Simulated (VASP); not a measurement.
Here is a VASP 6.6.1 calculation.

File POSCAR:

```
Al4C
1.0
    2.8124550000      0.0000000000      0.0000000000
   -1.4062275000      2.4356574770      0.0000000000
    0.0000000000      0.0000000000     26.3002750000
Al C
4 1
Direct
    0.6666670000      0.3333330000      0.4195174765
    0.3333330000      0.6666670000      0.3269927786
    0.6666670000      0.3333330000      0.6045668724
    0.3333330000      0.6666670000      0.5120421745
    0.6666670000      0.3333330000      0.6730072214
```

The input INCAR.step1:

```
SYSTEM = Al4C
PREC = Accurate
ENCUT = 580
ISMEAR = -1
SIGMA = 0.15
LREAL = .FALSE.
LASPH = .TRUE.
NELM = 120
LDIPOL = .TRUE.
IDIPOL = 3
DIPOL = 0.5 0.5 0.507
NBANDS = 16
GGA = PE
ALGO = Normal
EDIFF = 1E-5
LWAVE = .TRUE.
LCHARG = .FALSE.
GGA_COMPAT = .FALSE.
NELMDL = -8
```

INCAR.step2

```
SYSTEM = Al4C
PREC = Accurate
ENCUT = 580
EDIFF = 1E-6
ISMEAR = -1
SIGMA = 0.15
LREAL = .FALSE.
LASPH = .TRUE.
NELM = 120
ALGO = Normal
ISIF = 2
LWAVE = .FALSE.
LCHARG = .FALSE.
LDIPOL = .TRUE.
IDIPOL = 3
DIPOL = 0.5 0.5 0.507
METAGGA = R2SCAN
LMIXTAU = .TRUE.
NBANDS = 16
ISTART = 1
GGA_COMPAT = .FALSE.
```

KPOINTS

```
regular mesh
0
G
  7 7 1
  0 0 0
```

Potentials or basis: VASP PAW PBE potentials, release 64 (Al, C).

Run with:

```console
$ cat potpaw_PBE.64/Al/POTCAR potpaw_PBE.64/C/POTCAR > POTCAR
$ cp INCAR.step1 INCAR
$ mpirun -np 1 vasp_std > vasp.out
$ cp INCAR.step2 INCAR
$ mpirun -np 1 vasp_std > vasp.out
```

Question: What does it give for the largest force?

Answer: 3.758 eV/Å.

Question: Estimate the band gap on the k mesh.

Answer: Zero (bands 8 and 9 overlap by 1.90 eV).

Forces in eV/Å, atoms in the order of the input:
```
Al   0.000  0.000  0.216
Al   0.000  0.000  0.274
Al   0.000  0.000 -3.758
Al   0.000  0.000 -0.196
C    0.000  0.000  3.465
```

Caveat: the k points lie up to 0.37 Å⁻¹ apart, too coarse for converged energies and pressures of a metal; the PAW data sets were made with another functional, which shifts forces and pressure a little.

The r2SCAN single point behind this (5 atoms in its input) needed 8.9 min of wall time on one MPI rank of Intel Xeon 8481C. The host was shared, so the time is rough.
